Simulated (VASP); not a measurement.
# Si2Mo5 (I4/mcm) in VASP: single point with PBE

Aim: the single point of Si2Mo5 with PBE.

Everything below comes from runs of VASP 6.6.1. Logs are shortened: lines on timing, memory, paths and dates and some standing lists are left out, and cuts for length are marked.

## (1) The cell of the first run

It takes space group I4/mcm (No. 140, tetragonal). The conventional cell has a = 9.476 Å, b = 9.476 Å, c = 4.849 Å, α = 90.00°, β = 90.00°, γ = 90.00°. Within 3.3 Å of Si (site symmetry m2m) lie 10 Mo at 2.48 to 2.79 Å and 2 Si at 3.28 Å. Within 3.2 Å of Mo (site symmetry -42m) lie 10 Mo at 2.42 to 3.02 Å and 4 Si at 2.55 Å. Within 3.3 Å of Mo (site symmetry m) lie 4 Si at 2.48 to 2.79 Å and 9 Mo at 2.76 to 3.10 Å.

## (2) Single point, PBE

INCAR

```
SYSTEM = Si2Mo5
ALGO     = Fast           ! electronic algorithm
EDIFF    = 1E-6           ! SCF threshold, eV
ENCUT    = 520            ! plane-wave cutoff, eV
GGA      = PE             ! functional
ISIF     = 2              ! what is computed and relaxed
ISMEAR   = 0              ! smearing method
LASPH    = .TRUE.         ! aspherical terms in the spheres
LCHARG   = .FALSE.        ! write CHGCAR
LREAL    = .FALSE.        ! projectors in reciprocal space
LWAVE    = .FALSE.        ! write WAVECAR
NBANDS   = 91             ! bands
NELM     = 80             ! most SCF steps
PREC     = Accurate       ! precision mode
SIGMA    = 0.2            ! smearing width, eV
```

KPOINTS

```
k-points
0
G
  4 4 4
  0 0 0
```

POSCAR

```
Si2Mo5
1.0
   -4.7378902958      4.7378902958      2.4243366840
    4.7378902958     -4.7378902958      2.4243366840
    4.7378902958      4.7378902958     -2.4243366840
Si Mo
4 10
Direct
    0.1674292962      0.6674292962      0.8348585924
    0.3325707038      0.1674292962      0.5000000000
    0.8325707038      0.3325707038      0.1651414076
    0.6674292962      0.8325707038      0.5000000000
    0.7500000000      0.2500000000      0.5000000000
    0.2500000000      0.7500000000      0.5000000000
    0.2184811673      0.9243979053      0.1428790726
    0.4243979053      0.7184811673      0.1428790726
    0.0756020947      0.2184811673      0.2940832620
    0.2815188327      0.4243979053      0.7059167380
    0.5756020947      0.2815188327      0.8571209274
    0.7815188327      0.0756020947      0.8571209274
    0.9243979053      0.7815188327      0.7059167380
    0.7184811673      0.5756020947      0.2940832620
```

Potentials or basis: VASP PAW PBE potentials, release 64 (Si, Mo_sv).

On the command line:

```sh
cat potpaw_PBE.64/Si/POTCAR potpaw_PBE.64/Mo_sv/POTCAR > POTCAR
mpirun -np 1 vasp_std > vasp.out
```

OUTCAR:

```text
SYSTEM = Si2Mo5
   EDIFF = 1E-6
   ENCUT = 520
   GGA = PE
   ISIF = 2
   ISMEAR = 0
   LASPH = .TRUE.
   LREAL = .FALSE.
   NELM = 80
   PREC = Accurate

 ion  position               nearest neighbor table
   1  0.167  0.667  0.835-   7 2.48   8 2.48  10 2.54  13 2.54   5 2.55   6 2.55  12 2.79  11 2.79
                            12 2.79  11 2.79
   2  0.333  0.167  0.500-   9 2.48  10 2.48   7 2.54  11 2.54   5 2.55   6 2.55  13 2.79  13 2.79
                            14 2.79  14 2.79
   3  0.833  0.333  0.165-  11 2.48  12 2.48   9 2.54  14 2.54   6 2.55   5 2.55   8 2.79   7 2.79
                             8 2.79   7 2.79
   4  0.667  0.833  0.500-  13 2.48  14 2.48   8 2.54  12 2.54   5 2.55   6 2.55  10 2.79   9 2.79
                            10 2.79   9 2.79
   5  0.750  0.250  0.500-   6 2.42   6 2.42   2 2.55   4 2.55   1 2.55   3 2.55  12 3.02  11 3.02
                             7 3.02   8 3.02  14 3.02   9 3.02  13 3.02  10 3.02
   6  0.250  0.750  0.500-   5 2.42   5 2.42   2 2.55   4 2.55   3 2.55   1 2.55   8 3.02   7 3.02
                            12 3.02  11 3.02  13 3.02   9 3.02  14 3.02  10 3.02
   7  0.218  0.924  0.143-   1 2.48   2 2.54   8 2.76   3 2.79   3 2.79  14 2.82  14 2.82   6 3.02
                             5 3.02  11 3.09  11 3.09   9 3.10  13 3.10
   8  0.424  0.718  0.143-   1 2.48   4 2.54   7 2.76   3 2.79   3 2.79   9 2.82   9 2.82   6 3.02
                             5 3.02  12 3.09  12 3.09  14 3.10  10 3.10
   9  0.076  0.218  0.294-   2 2.48   3 2.54  10 2.76   4 2.79   4 2.79   8 2.82   8 2.82   5 3.02
                             6 3.02  14 3.09  14 3.09   7 3.10  12 3.10
  10  0.282  0.424  0.706-   2 2.48   1 2.54   9 2.76   4 2.79   4 2.79  12 2.82  12 2.82   6 3.02
                             5 3.02  13 3.09  13 3.09  11 3.10   8 3.10
  11  0.576  0.282  0.857-   3 2.48   2 2.54  12 2.76   1 2.79   1 2.79  13 2.82  13 2.82   5 3.02
                             6 3.02   7 3.09   7 3.09  10 3.10  14 3.10
  12  0.782  0.076  0.857-   3 2.48   4 2.54  11 2.76   1 2.79   1 2.79  10 2.82  10 2.82   5 3.02
                             6 3.02   8 3.09   8 3.09  13 3.10   9 3.10
  13  0.924  0.782  0.706-   4 2.48   1 2.54  14 2.76   2 2.79   2 2.79  11 2.82  11 2.82   6 3.02
                             5 3.02  10 3.09  10 3.09  12 3.10   7 3.10
  14  0.718  0.576  0.294-   4 2.48   3 2.54  13 2.76   2 2.79   2 2.79   7 2.82   7 2.82   5 3.02
                             6 3.02   9 3.09   9 3.09   8 3.10  11 3.10

  LATTYP: Found a body centered tetragonal cell.
 ALAT       =     9.4757805916
 C/A-ratio  =     0.5116911817

  Lattice vectors:

 A1 = (  -4.7378902958,   4.7378902958,   2.4243366840)
 A2 = (   4.7378902958,  -4.7378902958,   2.4243366840)
 A3 = (   4.7378902958,   4.7378902958,  -2.4243366840)

Analysis of symmetry for initial positions (statically):
=====================================================================
 Subroutine PRICEL returns:
 Original cell was already a primitive cell.

 Routine SETGRP: Setting up the symmetry group for a
 body centered tetragonal supercell.

 Subroutine GETGRP returns: Found 16 space group operations
 (whereof  8 operations were pure point group operations)
 out of a pool of 16 trial point group operations.

The static configuration has the point symmetry C_4h.
 The point group associated with its full space group is D_4h.

Analysis of symmetry for dynamics (positions and initial velocities):
=====================================================================
 Subroutine PRICEL returns:
 Original cell was already a primitive cell.

 Routine SETGRP: Setting up the symmetry group for a
 body centered tetragonal supercell.

 Subroutine GETGRP returns: Found 16 space group operations
 (whereof  8 operations were pure point group operations)
 out of a pool of 16 trial point group operations.

The dynamic configuration has the point symmetry C_4h.
 The point group associated with its full space group is D_4h.

 Subroutine INISYM returns: Found 16 space group operations
 (whereof  8 operations are pure point group operations),
 and found     1 'primitive' translations

----------------------------------------------------------------------------------------

                                     Primitive cell

  volume of cell :     217.6822

  direct lattice vectors                    reciprocal lattice vectors
    -4.737890296  4.737890296  2.424336684     0.000000000  0.105532203  0.206241981
[... 63 lines left out ...]
 Found     13 irreducible k-points:

 Following reciprocal coordinates:
            Coordinates               Weight
  0.000000  0.000000  0.000000      1.000000
  0.250000  0.000000  0.000000      8.000000
  0.500000  0.000000  0.000000      4.000000
  0.250000  0.250000  0.000000      8.000000
  0.500000  0.250000  0.000000     16.000000
 -0.250000  0.250000  0.000000      4.000000
  0.500000  0.500000  0.000000      2.000000
  0.250000  0.250000  0.250000      2.000000
 -0.250000  0.250000  0.250000      4.000000
  0.500000  0.500000  0.250000      4.000000
 -0.250000  0.500000  0.250000      8.000000
 -0.250000 -0.250000  0.250000      2.000000
  0.500000  0.500000  0.500000      1.000000
   k-points           NKPTS =     13   k-points in BZ     NKDIM =     13   number of bands    NBANDS=     91
   number of dos      NEDOS =    301   number of ions     NIONS =     14
   total plane-waves  NPLWV = 157464
   dimension x,y,z NGX =    54 NGY =   54 NGZ =   54
   dimension x,y,z NGXF=   108 NGYF=  108 NGZF=  108
   ions per type =               4  10
   NGX,Y,Z   is equivalent  to a cutoff of  12.60, 12.60, 12.60 a.u.
   NGXF,Y,Z  is equivalent  to a cutoff of  25.20, 25.20, 25.20 a.u.
 SYSTEM =  Si2Mo5
   PREC   = accura    normal or accurate (medium, high low for compatibility)
   ISTART =      0    job   : 0-new  1-cont  2-samecut
   ICHARG =      2    charge: 1-file 2-atom 10-const
   ISPIN  =      1    spin polarized calculation?
   LNONCOLLINEAR =      F non collinear calculations
   LSORBIT =      F    spin-orbit coupling
   LASPH  =      T    aspherical Exc in radial PAW
   ENCUT  =  520.0 eV  38.22 Ry    6.18 a.u.  13.25 13.25 13.25*2*pi/ulx,y,z
   NELM   =     80;   NELMIN=  2; NELMDL= -5     # of ELM steps
   EDIFF  = 0.1E-05   stopping-criterion for ELM
   LREAL  =      F    real-space projection
   EDIFFG = 0.1E-04   stopping-criterion for IOM
   NSW    =      0    number of steps for IOM
   IBRION =     -1    ionic relax: 0-MD 1-quasi-New 2-CG
   NFREE  =      0    steps in history (QN), initial steepest desc. (CG)
   ISIF   =      2    stress and relaxation
   ISYM   =      2    0-nonsym 1-usesym 2-fastsym
   POTIM  = 0.5000    time-step for ionic-motion
   TEBEG  =    0.0;   TEEND  =   0.0 temperature during run
   PSTRESS=    0.0 pullay stress
   NELECT =     156.0000    total number of electrons
   NUPDOWN=      -1.0000    fix difference up-down
   EMIN   =  10.00;   EMAX   =-10.00  energy-range for DOS
   EFERMI =   0.00;   METHOD = LEGACY
   ISMEAR =     0;   SIGMA  =   0.20  broadening in eV -4-tet -1-fermi 0-gaus
   EFERMI_NEDOS =   21; number of points for ismear=-14 and -15
   IALGO  =     68    algorithm
   IMIX   =      4    mixing-type and parameters
     AMIX     =   0.40;   BMIX     =  1.00
     AMIX_MAG =   1.60;   BMIX_MAG =  1.00
  volume/ion in A,a.u.               =      15.55       104.93
  Fermi-wavevector in a.u.,A,eV,Ry     =   1.465015  2.768477 29.201760  2.146269
  Thomas-Fermi vector in A             =   2.580922
   LORBIT       =      0    0 simple, 1 ext, 2 COOP (PROOUT), +10 PAW based schemes
   GGA     = PE    functional components
   LHFCALC =     F    Hartree Fock is set to
   AEXX    =    0.0000 exact exchange contribution
   IVDW    =     0    specifies the selected vdW correction
   LEPSILON=     F    determine dielectric tensor
   LRPA    =     F    only Hartree local field effects (RPA)
 non-spin polarized calculation
 RMM-DIIS sequential band-by-band and
 Gauss-broadening in eV      SIGMA  =   0.20
  energy-cutoff  :      520.00
  volume of cell :      217.68
 maximum number of plane-waves:      5886
 NGX is ok and might be reduce to    54

 number of electron     155.9999999 magnetization

 Free energy of the ion-electron system (eV)
  ---------------------------------------------------
  ext. energy  EPLUGINS =         0.00000000
  ---------------------------------------------------
  free energy    TOTEN  =      -131.72554505 eV

  energy without entropy =     -131.49289437  energy(sigma->0) =     -131.60921971

 E-fermi :  11.3340     XC(G=0): -12.6156

 val. band max:       11.2845851702   @ k =   0.2500   0.2500   0.0000
 cond. band min:      11.3706368067   @ k =   0.5000   0.5000   0.5000
 fundamental gap:      0.0860516365
 Fermi energy:        11.3339954921

 k-point     1 :       0.0000    0.0000    0.0000
  band No.  band energies     occupation
      1     -49.8544      2.00000
      2     -49.5827      2.00000
      3     -49.5386      2.00000
      4     -49.5386      2.00000
      5     -49.4867      2.00000
      6     -49.4849      2.00000
[... 1198 lines left out ...]
     89      13.0666      0.00000
     90      13.2481      0.00000
 [bands above 90 left out]

------------------------ aborting loop because EDIFF is reached ----------------------------------------

  FORCE on cell =-STRESS in cart. coord.  units (eV):
  Direction    XX          YY          ZZ          XY          YZ          ZX
  --------------------------------------------------------------------------------------
  -------------------------------------------------------------------------------------
  Total        0.6215134      0.6215134      1.0115847      0.0000000     -0.0000000      0.0000000
  in kB        4.5744425      4.5744425      7.4454322      0.0000000     -0.0000000      0.0000000
  external PRESSURE =       5.5314391 kB  Pullay stress =       0.0000000 kB

 VOLUME and BASIS-vectors are now :
 -----------------------------------------------------------------------------
  energy-cutoff  :      520.00
  volume of cell :      217.68
      direct lattice vectors                 reciprocal lattice vectors
    -4.737890296  4.737890296  2.424336684     0.000000000  0.105532203  0.206241981
     4.737890296 -4.737890296  2.424336684     0.105532203  0.000000000  0.206241981
     4.737890296  4.737890296 -2.424336684     0.105532203  0.105532203  0.000000000

 POSITION                                       TOTAL-FORCE (eV/Angst)
 -----------------------------------------------------------------------------------
      6.32441      1.58652     -0.00000        -0.007042     -0.007042      0.000000
      1.58652      3.15137      0.00000        -0.007042      0.007042     -0.000000
     -1.58652      3.15137      2.42434         0.007042      0.007042     -0.000000
      3.15137      1.58652      2.42434         0.007042     -0.007042     -0.000000
      0.00000      4.73789      1.21217         0.000000      0.000000     -0.000000
      4.73789      0.00000      1.21217        -0.000000      0.000000     -0.000000
      4.02150     -2.66761      2.42434         0.030024     -0.031703      0.000000
      2.07028     -0.71639      2.42434        -0.031703      0.030024      0.000000
      2.07028      0.71639      0.00000        -0.031703     -0.030024     -0.000000
      4.02150      2.66761      0.00000         0.030024      0.031703      0.000000
      2.66761      5.45428      0.00000         0.031703     -0.030024     -0.000000
      0.71639      7.40550      0.00000        -0.030024      0.031703     -0.000000
      2.66761      4.02150      2.42434         0.031703      0.030024      0.000000
      0.71639      2.07028      2.42434        -0.030024     -0.031703     -0.000000
 -----------------------------------------------------------------------------------
    total drift:                                0.000000      0.000000      0.000000

  FREE ENERGIE OF THE ION-ELECTRON SYSTEM (eV)
  ---------------------------------------------------
  free  energy   TOTEN  =      -131.7255450544 eV

  energy  without entropy=     -131.4928943674  energy(sigma->0) =     -131.60921971
```

Wall time 4.8 min (1 thread of AMD EPYC 9R45 (Zen 5), shared host); peak memory 0.46 GiB.

What came out:

```
Free energy            : -131.7255 eV
Pressure               : 0.6 GPa
Largest force          : 0.044 eV/Å
Band gap on the k mesh : zero (bands 78 and 79 overlap by 0.57 eV)
```

Forces in eV/Å, atoms in the order of the input:
```
Si  -0.007 -0.007  0.000
Si  -0.007  0.007  0.000
Si   0.007  0.007  0.000
Si   0.007 -0.007  0.000
Mo   0.000  0.000  0.000
Mo   0.000  0.000  0.000
Mo   0.030 -0.032  0.000
Mo  -0.032  0.030  0.000
Mo  -0.032 -0.030  0.000
Mo   0.030  0.032  0.000
Mo   0.032 -0.030  0.000
Mo  -0.030  0.032  0.000
Mo   0.032  0.030  0.000
Mo  -0.030 -0.032  0.000
```

Stress tensor (GPa, compression positive):
```
0.46 0.00 0.00
0.00 0.46 0.00
0.00 0.00 0.74
```

Levels at points of the mesh, in eV from the Fermi level:
| k point | band 76 | band 77 | band 78 | band 79 | band 80 | band 81 |
| --- | --- | --- | --- | --- | --- | --- |
| (0.00, 0.00, 0.00) | 0.08 | 0.28 | 0.34 | 0.56 | 0.68 | 0.86 |
| (0.50, 0.00, 0.00) | -0.48 | -0.13 | -0.13 | -0.06 | -0.06 | 0.15 |
| (0.50, 0.50, 0.00) | -0.27 | -0.18 | -0.15 | -0.05 | 0.18 | 0.21 |
| (0.50, 0.50, 0.50) | -0.47 | -0.47 | -0.36 | 0.04 | 0.14 | 0.41 |

Caveat: the k points lie up to 0.36 Å⁻¹ apart, too coarse for converged energies and pressures of a metal.

The gap in the log of VASP goes by the Fermi energy; the results here count the filled bands.